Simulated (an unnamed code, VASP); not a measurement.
**SiO2 in VASP and in the unnamed code**

The input INCAR:

```
PREC = Accurate
ENCUT = 520
EDIFF = 1E-7
ISMEAR = 0
SIGMA = 0.01
LREAL = False
LASPH = True
NELM = 120
ALGO = Normal
ISIF = 2
LWAVE = False
LCHARG = False
GGA = PE
IBRION = 2
NSW = 100
EDIFFG = -0.03
GGA_COMPAT = False
NELMIN = 4
```

KPOINTS

```
regular mesh
0
Gamma
  2 2 1
```

POSCAR

```
SiO2
1.0
    5.0208190300      0.0000000000      0.0000000000
   -2.5104095150      4.3481568250      0.0000000000
    0.0000000000      0.0000000000     11.0185484200
Si O
6 12
Direct
    0.0000000000      0.4764746600      0.1666666650
    0.5235253400      0.5235253400      0.0000000000
    0.4764746600      0.0000000000      0.3333333350
    0.0000000000      0.4764746600      0.6666666650
    0.5235253400      0.5235253400      0.5000000000
    0.4764746600      0.0000000000      0.8333333350
    0.1585800900      0.7441371900      0.2694252500
    0.5855571000      0.8414199100      0.4360919150
    0.2558628100      0.4144429000      0.1027585850
    0.4144429000      0.2558628100      0.3972414150
    0.8414199100      0.5855571000      0.0639080850
    0.7441371900      0.1585800900      0.2305747500
    0.1585800900      0.7441371900      0.7694252500
    0.5855571000      0.8414199100      0.9360919150
    0.2558628100      0.4144429000      0.6027585850
    0.4144429000      0.2558628100      0.8972414150
    0.8414199100      0.5855571000      0.5639080850
    0.7441371900      0.1585800900      0.7305747500
```

Input for the unnamed code:

```yaml
crystal:
  lattice:
    - [5.02081903, 0.0, 0.0]
    - [-2.510409515, 4.348156825, 0.0]
    - [0.0, 0.0, 11.01854842]
  atoms:
    - { symbol: Si, position: [0.0, 0.47647466, 0.166666665] }
    - { symbol: Si, position: [0.52352534, 0.52352534, 0.0] }
    - { symbol: Si, position: [0.47647466, 0.0, 0.333333335] }
    - { symbol: O, position: [0.15858009, 0.74413719, 0.26942525] }
    - { symbol: O, position: [0.5855571, 0.84141991, 0.436091915] }
    - { symbol: O, position: [0.25586281, 0.4144429, 0.102758585] }
    - { symbol: O, position: [0.4144429, 0.25586281, 0.397241415] }
    - { symbol: O, position: [0.84141991, 0.5855571, 0.063908085] }
    - { symbol: O, position: [0.74413719, 0.15858009, 0.23057475] }
    - { symbol: Si, position: [0.0, 0.47647466, 0.666666665] }
    - { symbol: Si, position: [0.52352534, 0.52352534, 0.5] }
    - { symbol: Si, position: [0.47647466, 0.0, 0.833333335] }
    - { symbol: O, position: [0.15858009, 0.74413719, 0.76942525] }
    - { symbol: O, position: [0.5855571, 0.84141991, 0.936091915] }
    - { symbol: O, position: [0.25586281, 0.4144429, 0.602758585] }
    - { symbol: O, position: [0.4144429, 0.25586281, 0.897241415] }
    - { symbol: O, position: [0.84141991, 0.5855571, 0.563908085] }
    - { symbol: O, position: [0.74413719, 0.15858009, 0.73057475] }
basis:
  ecutwfc: 420.0
  ecutrho_ratio: 4
  xc_grid: 2
  fft_grid_basis: typed
  precision: f64
kpoints:
  mp_grid: { grid: [2, 2, 1] }
hamiltonian:
  pseudopotentials: { kind: paw, paw: { folder: soft_1 } }
scf:
  max_iter: 80
  self_checks: high
  occupations: { method: fixed }
relax:
  f_tol: 0.03
  max_steps: 80
output:
  forces: true
checkpoint:
  write: "../host.relax.run"
  compress: false
  write_wavefunctions: true
  write_every: 100000
```

Alike in both runs: task relaxation of the atoms; functional PBE; k mesh 2 × 2 × 1; no spin polarisation.

```csv
,VASP,unnamed code
version,VASP 6.6.1,unnamed code
potentials or method,"VASP PAW PBE potentials, release 64 (Si, O)",plane-wave PAW DFT
plane-wave cutoff (eV),520,420
occupations,"gaussian, width 0.01 eV",fixed
valence electrons in the cell,96,96
```

```tsv
	VASP	unnamed code	unnamed code less VASP
gap on the k mesh at the Fermi level, each at its own relaxed structure (eV)	5.69	5.70	+0.005
```

The k mesh is coarse, so the values compare programs but aren't converged. Noted on VASP's run: the relaxation stopped at its first step, so nothing moved.

Run times:

- unnamed code: 0.89 s of wall time on 8 threads of an Arm Neoverse V2, started by `dft run input.yaml --threads 8 --pin off --max-ram 19783MiB --backend cpu --events-out ev --progress --plain --runs-dir out`.

Each time is that of a single run on a shared host, so it is rough. The unnamed code's time covers its whole relaxation, of 2 steps. The unnamed code was a development build. These times show the scale of the cost.
